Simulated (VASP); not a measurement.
Write the native input for VASP 6.6.1 that does the following.

| Quantity | Value |
| --- | --- |
| Task | relaxation of cell and atoms |
| Functional | LDA |
| Potentials or basis | VASP PAW LDA potentials, release 64 (C) |
| Cutoff | 600 eV |
| k mesh | 10 × 10 × 6 |
| Occupations | fermi-dirac, width 0.05 eV |
| Spin | no spin polarisation |
| Dipole correction | no |
| Further INCAR settings | ALGO = Normal; EDIFF = 1e-07; IBRION = 2; EDIFFG = -0.02; NSW = 80; ISIF = 3 |

The structure of C lies in POSCAR:

```
C
1.0
    2.1273200000     -1.2282800000      0.0000000000
    2.1273200000      1.2282800000      0.0000000000
   -1.3790700000      0.0000000000      3.5028300000
C
2
Direct
    0.8333600000      0.8333600000      0.0000900000
    0.1666400000      0.1666400000      0.9999100000
```

The input as run:

INCAR

```
SYSTEM = C
  PREC = Accurate
  ENCUT = 600
  EDIFF = 1E-7
  ISMEAR = -1
  SIGMA = 0.05
  LREAL = .FALSE.
  LASPH = .TRUE.
  NELM = 120
  ALGO = Normal
  ISIF = 3
  LWAVE = .FALSE.
  LCHARG = .FALSE.
  GGA = CA
  IBRION = 2
  NSW = 80
  EDIFFG = -0.02
  GGA_COMPAT = .FALSE.
  NELMIN = 4
```

KPOINTS

```
Automatic mesh
0
G
  10 10 6
  0 0 0
```

Potentials or basis: VASP PAW LDA potentials, release 64 (C).

Command:

```sh
$ cat potpaw_LDA.64/C/POTCAR > POTCAR
$ mpirun -np 1 vasp_std > vasp.out
```

It gave:

```yaml
Relaxed_volume: 8.58 Å³/atom
Relaxed_cell: a = 2.446 Å, b = 2.446 Å, c = 3.590 Å, α = 109.48°, β = 109.48°, γ = 60.01°
Space_group_after_relaxing_to_0.1_Å: R-3m (No. 166)
Energy_gained_by_relaxing: 3.7 meV/atom
Ionic_steps: 13
Pressure_after_relaxing: -0.1 GPa
Largest_force_after_relaxing: 0.007 eV/Å
```

Wall time 2.6 min on 1 thread of Intel(R) Xeon(R) Processor (Emerald Rapids), with other jobs on the host, peak memory 0.14 GiB.
